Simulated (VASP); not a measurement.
# Tl: single point with PBE

Crystal: Tl.

```
Tl
1.0
     3.61243    0.00000    0.00000
    -1.80621    3.12846    0.00000
     0.00000    0.00000    5.56527
Tl
2
Cartesian
  0.0000 2.0856 4.1740
  1.8062 1.0428 1.3913
```

```json
{
  "Program": "VASP 6.6.1",
  "Task": "single point",
  "Functional": "PBE",
  "Potentials or basis": "VASP PAW PBE potentials, release 64 (Tl_d)",
  "Cutoff": "500 eV",
  "k mesh": "15 × 15 × 8",
  "Occupations": "gaussian, width 0.1 eV",
  "Spin": "no spin polarisation",
  "Dipole correction": "no",
  "Further INCAR settings": "ALGO = Normal; EDIFF = 1e-06; NBANDS = 20"
}
```

| Item | Value |
| --- | --- |
| Pressure | -0.1 GPa |
| Band gap on the k mesh | zero (bands 13 and 14 overlap by 5.44 eV) |

Levels at points of the mesh, in eV from the Fermi level:
| k point | band 9 | band 10 | band 11 | band 12 | band 13 | band 14 | band 15 | band 16 | band 17 | band 18 |
| --- | --- | --- | --- | --- | --- | --- | --- | --- | --- | --- |
| (0.00, 0.00, 0.00) | -11.13 | -11.13 | -9.46 | -4.85 | -2.38 | 6.92 | 6.92 | 8.91 | 8.91 | 9.77 |
| (0.00, 0.00, 0.50) | -11.21 | -11.21 | -8.10 | -8.10 | 3.49 | 3.49 | 7.88 | 7.88 | 7.88 | 7.88 |

Wall time 2 min on 1 thread of Intel Xeon 8481C, on a shared host, peak memory 0.26 GiB.

Caveat: spin-orbit coupling is left out, which moves the levels of the heavy elements.
